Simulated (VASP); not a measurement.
A run of VASP 6.6.1 is set up as follows.

The input INCAR:

```
ALGO = Normal ; EDIFF = 1E-7
ENCUT = 520 ; GGA = PE
ISIF = 2 ; ISMEAR = -1
LASPH = T ; LCHARG = F
LREAL = F ; LWAVE = F
NBANDS = 12 ; NELM = 80
PREC = Accurate ; SIGMA = 0.05
```

KPOINTS

```
k-points
0
Gamma
  15 15 15
```

File POSCAR:

```
Ti
1.0
    2.6622834320      0.0000000000      0.0000000000
    0.0000000000      2.6622834320      0.0000000000
    0.0000000000      0.0000000000      2.6622834320
Ti
1
Direct
    0.0000000000      0.0000000000      0.0000000000
```

Potentials or basis: VASP PAW PBE potentials, release 64 (Ti_sv).

Launch:

```bash
$ cat potpaw_PBE.64/Ti_sv/POTCAR > POTCAR
$ mpirun -np 1 vasp_std > vasp.out
```

(1) Predict the pressure.

(2) Predict the band gap on the k mesh.

Results:

(1) -1.9 GPa.

(2) zero (band 6 reaches 7.91 eV, above the bottom of band 7 at 6.05 eV).

Cost: the PBE single point behind this took 7.8 s on one MPI rank of Intel Xeon 6975P-C (Granite Rapids). The host was shared with other jobs, which can slow a run.
